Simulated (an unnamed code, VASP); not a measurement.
## One calculation of Pt, two programs

The input POSCAR:

```
Pt
1.0
    2.6509802351      0.0000000000      0.0000000000
   -1.3254901176      2.2958162285      0.0000000000
    0.0000000000      0.0000000000      4.6223926652
Pt
2
Direct
    0.6666666667      0.3333333333      0.7500000000
    0.3333333333      0.6666666667      0.2500000000
```

Contents of INCAR.step1:

```
SYSTEM = Pt
ALGO     = Normal         ! electronic algorithm
EDIFF    = 1E-4           ! SCF threshold, eV
ENCUT    = 520            ! plane-wave cutoff, eV
GGA      = PE             ! functional
ISMEAR   = 0              ! smearing method
LASPH    = .TRUE.         ! aspherical terms in the spheres
LCHARG   = .FALSE.        ! write CHGCAR
LREAL    = .FALSE.        ! projectors in reciprocal space
LWAVE    = .TRUE.         ! write WAVECAR
NBANDS   = 17             ! bands
NELM     = 80             ! most SCF steps
PREC     = Accurate       ! precision mode
SIGMA    = 0.15           ! smearing width, eV
```

Contents of INCAR.step2:

```
SYSTEM = Pt
ALGO     = Normal         ! electronic algorithm
EDIFF    = 1E-6           ! SCF threshold, eV
ENCUT    = 520            ! plane-wave cutoff, eV
ISIF     = 2              ! what is computed and relaxed
ISMEAR   = 0              ! smearing method
ISTART   = 1            
LASPH    = .TRUE.         ! aspherical terms in the spheres
LCHARG   = .FALSE.        ! write CHGCAR
LMIXTAU  = .TRUE.       
LREAL    = .FALSE.        ! projectors in reciprocal space
LWAVE    = .FALSE.        ! write WAVECAR
METAGGA  = R2SCAN         ! meta-GGA
NBANDS   = 17             ! bands
NELM     = 80             ! most SCF steps
PREC     = Accurate       ! precision mode
SIGMA    = 0.15           ! smearing width, eV
```

KPOINTS

```
k-points
0
G
  24 24 12
  0 0 0
```

Input for the unnamed code:

```yaml
crystal:
  lattice:
    - [2.6509802351, 0.0, 0.0]
    - [-1.3254901176, 2.2958162285, 0.0]
    - [0.0, 0.0, 4.6223926652]
  atoms:
    - { symbol: Pt, position: [0.6666666667, 0.3333333333, 0.75] }
    - { symbol: Pt, position: [0.3333333333, 0.6666666667, 0.25] }
basis:
  ecutwfc: 500
kpoints:
  mp_grid: { grid: [24, 24, 12] }
hamiltonian:
  xc: r2scan
scf:
  occupations: { method: gaussian, width: 0.15 }
output:
  forces: true
  stress: true
  eigenvalues: true
```

Change from the starting cell: strain -0.030 along x and y, -0.030 along z, atoms carried along.

Alike in both runs: task single point; functional r2SCAN; k mesh 24 × 24 × 12; occupations gaussian, width 0.15 eV; no spin polarisation.

|  | VASP | unnamed code |
| --- | --- | --- |
| version | VASP 6.6.1 | unnamed code |
| potentials or method | VASP PAW PBE potentials, release 64 (Pt) | scalar-relativistic, plane waves, PAW |
| plane-wave cutoff (eV) | 520 | 500 |
| valence electrons in the cell | 20 | 36 |

VASP gave:

* gap on the k mesh at the Fermi level (eV): none
* pressure (GPa): 32.6
* traceless stress, the component that is largest in VASP (GPa): -4.16

Question: What did the unnamed code give for the same quantities?

Answer: gap on the k mesh at the Fermi level (eV): none; pressure (GPa): 31.2; traceless stress, the component that is largest in VASP (GPa): -3.86.

VASP's potentials were made for PBE, not for r2SCAN. A gap of «none» marks a metal or a gap that the smearing closes. Both programs put the cell under a high pressure, so it lies far from rest at this level. VASP's potentials hold 20 valence electrons a cell and the unnamed code's 36, so a difference there can come from the potentials and not from the codes.

Neither program's run includes spin-orbit coupling.

Cost of the runs:

- unnamed code: 6.3 s of wall time on 2 threads of an Intel Xeon 6975P-C (Granite Rapids), started by `dft run input.yaml --threads 2 --pin off --max-ram 5120MiB --backend cpu --events-out ev --progress --plain --runs-dir out`.

Each time is that of a single run on a shared host, so it is rough. A time includes anything else that the run computed. The unnamed code was a development build.
